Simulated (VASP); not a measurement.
# K8Ta7CdO24 (a cell with a defect) in VASP: single point with r2SCAN

Aim: the single point of K8Ta7CdO24 (a cell with a defect) with r2SCAN.

Program: VASP 6.6.1. These are calculated values, not measurements. Logs are shortened: lines on timing, memory, paths and dates and some standing lists are left out, and cuts for length are marked.

**1. The cell of the first run**

The cell holds a defect, 40 atoms: a = 7.971 Å, b = 7.971 Å, c = 7.971 Å, α = 90.00°, β = 90.00°, γ = 90.00°.

**2. Single point, r2SCAN**

POSCAR reads:

```
K8Ta7CdO24
1.0
    7.9708780000      0.0000000000      0.0000000000
    0.0000000000      7.9708780000      0.0000000000
    0.0000000000      0.0000000000      7.9708780000
K Cd Ta O
8 1 7 24
Direct
    0.0039110000      0.0030270000      0.0027720000
    0.0035480000      0.0026740000      0.4970760000
    0.0037320000      0.4972260000      0.0023320000
    0.0033690000      0.4968970000      0.4970500000
    0.4980870000      0.0025990000      0.0026760000
    0.4979970000      0.0025030000      0.4967030000
    0.4979630000      0.4970780000      0.0023230000
    0.4976240000      0.4966620000      0.4966600000
    0.2506690000      0.2498780000      0.2497250000
    0.2503040000      0.2502500000      0.7497100000
    0.2514840000      0.7497980000      0.2487570000
    0.2507640000      0.7503710000      0.7490130000
    0.7507860000      0.2492240000      0.2505800000
    0.7502150000      0.2497680000      0.7503760000
    0.7513930000      0.7492490000      0.2496780000
    0.7507400000      0.7498200000      0.7496770000
    0.2574320000      0.2450080000      0.9868990000
    0.2557670000      0.2427160000      0.5125670000
    0.2508070000      0.7478810000      0.9990210000
    0.2509850000      0.7499410000      0.5031450000
    0.7508270000      0.2497090000      0.9962760000
    0.7524990000      0.2498970000      0.5003780000
    0.7502910000      0.7504780000      0.9991600000
    0.7502110000      0.7503790000      0.5002500000
    0.9877880000      0.2567100000      0.2419780000
    0.0001220000      0.2497780000      0.7493130000
    0.9973680000      0.7504460000      0.2495460000
    0.0002680000      0.7493020000      0.7502240000
    0.5135980000      0.2559040000      0.2442190000
    0.5041680000      0.2498550000      0.7484420000
    0.5014950000      0.7510580000      0.2495630000
    0.5013600000      0.7492990000      0.7502880000
    0.2443600000      0.9869610000      0.2549760000
    0.2508270000      0.9964200000      0.7512130000
    0.2446890000      0.5128060000      0.2578160000
    0.2508690000      0.5004700000      0.7498930000
    0.7499450000      0.9992120000      0.2498440000
    0.7513270000      0.9992900000      0.7491200000
    0.7498380000      0.5033280000      0.2498190000
    0.7513580000      0.5003940000      0.7492100000
```

INCAR.step1 reads:

```
SYSTEM = K8Ta7CdO24
ALGO = Normal ; EDIFF = 1E-4
ENCUT = 520 ; GGA = PE
ISMEAR = -1 ; ISYM = 0
LASPH = .True. ; LCHARG = .False.
LREAL = Auto ; LWAVE = .True.
NBANDS = 178 ; NELECT = 306.0
NELM = 60 ; PREC = Accurate
SIGMA = 0.05
```

INCAR.step2 reads:

```
SYSTEM = K8Ta7CdO24
ALGO = Normal ; EDIFF = 1E-7
ENCUT = 520 ; ISIF = 2
ISMEAR = -1 ; ISTART = 1
ISYM = 0 ; LASPH = .True.
LCHARG = .False. ; LMIXTAU = .True.
LREAL = Auto ; LWAVE = .False.
METAGGA = R2SCAN ; NBANDS = 178
NELECT = 306.0 ; NELM = 60
PREC = Accurate ; SIGMA = 0.05
```

KPOINTS reads:

```
Automatic mesh
0
Gamma
  1 1 1
  0.25 0.25 0.25
```

Potentials or basis: VASP PAW PBE potentials, release 64 (K_sv, Cd, Ta_pv, O).

Command:

```sh
$ cat potpaw_PBE.64/K_sv/POTCAR potpaw_PBE.64/Cd/POTCAR potpaw_PBE.64/Ta_pv/POTCAR potpaw_PBE.64/O/POTCAR > POTCAR
$ cp INCAR.step1 INCAR
$ mpirun -np 1 vasp_std > vasp.out
$ cp INCAR.step2 INCAR
$ mpirun -np 1 vasp_std > vasp.out
```

OUTCAR:

```text
SYSTEM = K8Ta7CdO24
   EDIFF = 1E-7
   ENCUT = 520
   ISIF = 2
   ISMEAR = -1
   ISTART = 1
   ISYM = 0
   LASPH = .True.
   LREAL = Auto
   METAGGA = R2SCAN
   NELECT = 306.0
   NELM = 60
   PREC = Accurate

 ion  position               nearest neighbor table
   1  0.004  0.003  0.003-  33 2.78  25 2.78  17 2.80  34 2.81  27 2.82  21 2.82  26 2.82  37 2.82
                            19 2.83  23 2.85  38 2.85  28 2.85   9 3.41  10 3.44  11 3.44  13 3.44
   2  0.004  0.003  0.497-  33 2.72  18 2.78  22 2.81  26 2.81  27 2.82  20 2.82  37 2.82  34 2.83
                            38 2.84  24 2.85  28 2.85  25 2.87   9 3.41  13 3.43  10 3.44  11 3.45
   3  0.004  0.497  0.002-  25 2.71  35 2.80  19 2.81  36 2.82  26 2.82  21 2.82  27 2.82  39 2.83
                            28 2.84  40 2.85  17 2.85  23 2.86   9 3.41  10 3.43  11 3.44  13 3.45
   4  0.003  0.497  0.497-  35 2.71  25 2.80  22 2.81  26 2.81  36 2.82  20 2.82  39 2.82  27 2.82
                            40 2.84  28 2.85  24 2.86  18 2.86   9 3.41  10 3.43  13 3.44  11 3.45
   5  0.498  0.003  0.003-  17 2.73  29 2.79  31 2.81  34 2.81  37 2.81  21 2.82  30 2.83  19 2.83
                            23 2.84  32 2.85  33 2.85  38 2.86   9 3.41  11 3.43  13 3.44  10 3.44
   6  0.498  0.003  0.497-  18 2.72  33 2.80  31 2.81  37 2.81  30 2.81  20 2.82  34 2.83  22 2.83
                            24 2.84  38 2.85  29 2.85  32 2.86   9 3.41  13 3.43  11 3.44  10 3.44
   7  0.498  0.497  0.002-  29 2.73  17 2.78  19 2.81  39 2.82  36 2.82  21 2.82  30 2.83  31 2.83
                            32 2.84  23 2.85  40 2.85  35 2.87   9 3.41  11 3.43  10 3.44  13 3.45
   8  0.498  0.497  0.497-  35 2.78  29 2.78  18 2.80  30 2.81  39 2.81  20 2.82  36 2.82  31 2.83
                            22 2.83  32 2.85  40 2.85  24 2.85   9 3.41  13 3.44  10 3.44  11 3.44
   9  0.251  0.250  0.250-  17 2.10  18 2.10  33 2.10  29 2.10  25 2.10  35 2.10   1 3.41   8 3.41
[... 37 lines left out ...]
  39  0.750  0.503  0.250-  15 1.96  13 2.03   8 2.81   7 2.82   4 2.82   3 2.83
  40  0.751  0.500  0.749-  16 1.99  14 2.00   4 2.84   3 2.85   8 2.85   7 2.85

IMPORTANT INFORMATION: All symmetrisations will be switched off!
NOSYMM: (Re-)initialisation of all symmetry stuff for point group C_1.

----------------------------------------------------------------------------------------

                                     Primitive cell

  volume of cell :     506.4289

  direct lattice vectors                    reciprocal lattice vectors
     7.970878000  0.000000000  0.000000000     0.125456694  0.000000000  0.000000000
     0.000000000  7.970878000  0.000000000     0.000000000  0.125456694  0.000000000
     0.000000000  0.000000000  7.970878000     0.000000000  0.000000000  0.125456694

  length of vectors
     7.970878000  7.970878000  7.970878000     0.125456694  0.125456694  0.125456694

  position of ions in fractional coordinates (direct lattice)
     0.003911000  0.003027000  0.002772000
     0.003548000  0.002674000  0.497076000
     0.003732000  0.497226000  0.002332000
[... 146 lines left out ...]
   ISMEAR =    -1;   SIGMA  =   0.05  broadening in eV -4-tet -1-fermi 0-gaus
   EFERMI_NEDOS =   21; number of points for ismear=-14 and -15
   IALGO  =     38    algorithm
   IMIX   =      4    mixing-type and parameters
     AMIX     =   0.40;   BMIX     =  1.00
     AMIX_MAG =   1.60;   BMIX_MAG =  1.00
  volume/ion in A,a.u.               =      12.66        85.44
  Fermi-wavevector in a.u.,A,eV,Ry     =   1.384020  2.615419 26.062128  1.915512
  Thomas-Fermi vector in A             =   2.508564
   LORBIT       =      0    0 simple, 1 ext, 2 COOP (PROOUT), +10 PAW based schemes
   METAGGA = R2SCAN    functional components
   LHFCALC =     F    Hartree Fock is set to
   AEXX    =    0.0000 exact exchange contribution
   IVDW    =     0    specifies the selected vdW correction
   LEPSILON=     F    determine dielectric tensor
   LRPA    =     F    only Hartree local field effects (RPA)
 non-spin polarized calculation
  energy-cutoff  :      520.00
  volume of cell :      506.43
 maximum number of plane-waves:     13601
   NGX = 29   NGY = 29   NGZ = 29

 number of electron     305.9999922 magnetization

 Free energy of the ion-electron system (eV)
  ---------------------------------------------------
  ext. energy  EPLUGINS =         0.00000000
  ---------------------------------------------------
  free energy    TOTEN  =      -654.09081832 eV

  energy without entropy =     -653.90801119  energy(sigma->0) =     -653.99941476

 E-fermi :   1.3072     XC(G=0): -11.5677

 val. band max:        1.2799764046   @ k =   0.2500  -0.2500   0.2500
 cond. band min:       1.3103828168   @ k =  -0.2500  -0.2500   0.2500
 fundamental gap:      0.0304064122
 Fermi energy:         1.3071980479

 k-point     1 :       0.2500    0.2500    0.2500
  band No.  band energies     occupation
      1     -34.0442      2.00000
      2     -34.0441      2.00000
      3     -34.0437      2.00000
      4     -33.9274      2.00000
      5     -33.9268      2.00000
      6     -33.9267      2.00000
[... 661 lines left out ...]
    164       6.5906      0.00000
    165       6.5942      0.00000
 [bands above 165 left out]

------------------------ aborting loop because EDIFF is reached ----------------------------------------

  FORCE on cell =-STRESS in cart. coord.  units (eV):
  Direction    XX          YY          ZZ          XY          YZ          ZX
  --------------------------------------------------------------------------------------
  -------------------------------------------------------------------------------------
  Total       27.0355813     27.0514478     27.0735635     -0.0617015     -0.0383656     -0.0357040
  in kB       85.5318387     85.5820351     85.6520021     -0.1952037     -0.1213763     -0.1129559
  external PRESSURE =      85.5886253 kB  Pullay stress =       0.0000000 kB

 VOLUME and BASIS-vectors are now :
 -----------------------------------------------------------------------------
  energy-cutoff  :      520.00
  volume of cell :      506.43
      direct lattice vectors                 reciprocal lattice vectors
     7.970878000  0.000000000  0.000000000     0.125456694  0.000000000  0.000000000
     0.000000000  7.970878000  0.000000000     0.000000000  0.125456694  0.000000000
     0.000000000  0.000000000  7.970878000     0.000000000  0.000000000  0.125456694

 POSITION                                       TOTAL-FORCE (eV/Angst)
 -----------------------------------------------------------------------------------
      0.03117      0.02413      0.02210         0.009912      0.006635      0.008528
      0.02828      0.02131      3.96213         0.005167      0.013613     -0.013876
      0.02975      3.96333      0.01859         0.013756     -0.006831      0.001258
      0.02685      3.96071      3.96192         0.012115     -0.014986      0.000565
      3.97019      0.02072      0.02133        -0.002764      0.003948      0.016919
      3.96947      0.01995      3.95916         0.002730      0.004918     -0.013261
[... 32 lines left out ...]
      5.97687      4.01197      1.99128        -0.004271     -0.013985     -0.006708
      5.98898      3.98858      5.97186        -0.007306      0.009349      0.000479
 -----------------------------------------------------------------------------------
    total drift:                                0.021178     -0.011010      0.005236

  FREE ENERGIE OF THE ION-ELECTRON SYSTEM (eV)
  ---------------------------------------------------
  free  energy   TOTEN  =      -654.0908183159 eV

  energy  without entropy=     -653.9080111950  energy(sigma->0) =     -653.99941476
```

OUTCAR.step1:

```text
SYSTEM = K8Ta7CdO24
   EDIFF = 1E-4
   ENCUT = 520
   GGA = PE
   ISMEAR = -1
   ISYM = 0
[... 969 lines left out ...]
      3.96947      0.01995      3.95916         0.005790      0.003243     -0.013014
[... 32 lines left out ...]
      5.97687      4.01197      1.99128        -0.006419     -0.044771     -0.005639
      5.98898      3.98858      5.97186        -0.005052      0.002138     -0.001115
 -----------------------------------------------------------------------------------
    total drift:                                0.005271     -0.004734      0.005816

  FREE ENERGIE OF THE ION-ELECTRON SYSTEM (eV)
  ---------------------------------------------------
  free  energy   TOTEN  =      -302.8095147971 eV

  energy  without entropy=     -302.6137677135  energy(sigma->0) =     -302.71164126
```

It took 44 min on 1 thread of Oxide Virtual Turin-like, shared host; peak memory 0.66 GiB.

What came out:

```yaml
Free_energy: -654.0908 eV
Largest_force: 0.156 eV/Å
```

Forces on the atoms (eV/Å):
```
K    0.010  0.007  0.009
K    0.005  0.014 -0.014
K    0.014 -0.007  0.001
K    0.012 -0.015  0.001
K   -0.003  0.004  0.017
K    0.003  0.005 -0.013
K   -0.011 -0.007  0.007
K   -0.005 -0.004 -0.007
Cd  -0.003  0.003  0.002
Ta  -0.028  0.036  0.002
Ta   0.006  0.006  0.016
Ta   0.002 -0.061  0.016
Ta  -0.009 -0.015 -0.010
Ta   0.059  0.006 -0.022
Ta  -0.034  0.042 -0.001
Ta   0.003 -0.003  0.001
O   -0.072  0.062 -0.107
O   -0.064  0.076  0.104
O   -0.008  0.025 -0.017
O   -0.009  0.003 -0.008
O    0.002  0.007  0.002
O   -0.027  0.006  0.020
O   -0.003  0.000 -0.016
O   -0.002  0.001  0.014
O   -0.093 -0.087  0.089
O   -0.030 -0.008  0.020
O    0.013  0.002  0.009
O   -0.011  0.003  0.001
O    0.100 -0.069  0.070
O   -0.003 -0.007 -0.010
O    0.014 -0.022  0.007
O    0.011  0.003  0.002
O    0.070 -0.096 -0.070
O    0.006  0.005  0.009
O    0.077  0.091 -0.091
O    0.003  0.027 -0.017
O    0.021 -0.016 -0.006
O   -0.004 -0.010 -0.001
O   -0.004 -0.014 -0.007
O   -0.007  0.009  0.000
```

Caveat: the cell carries a net charge on a neutralising background, which shifts energy and pressure; the cell is charged against a uniform background, so pressure and absolute levels hang on convention; the PAW data sets were made with another functional, which shifts forces and pressure a little; spin-orbit coupling is left out, which moves the levels of the heavy elements.
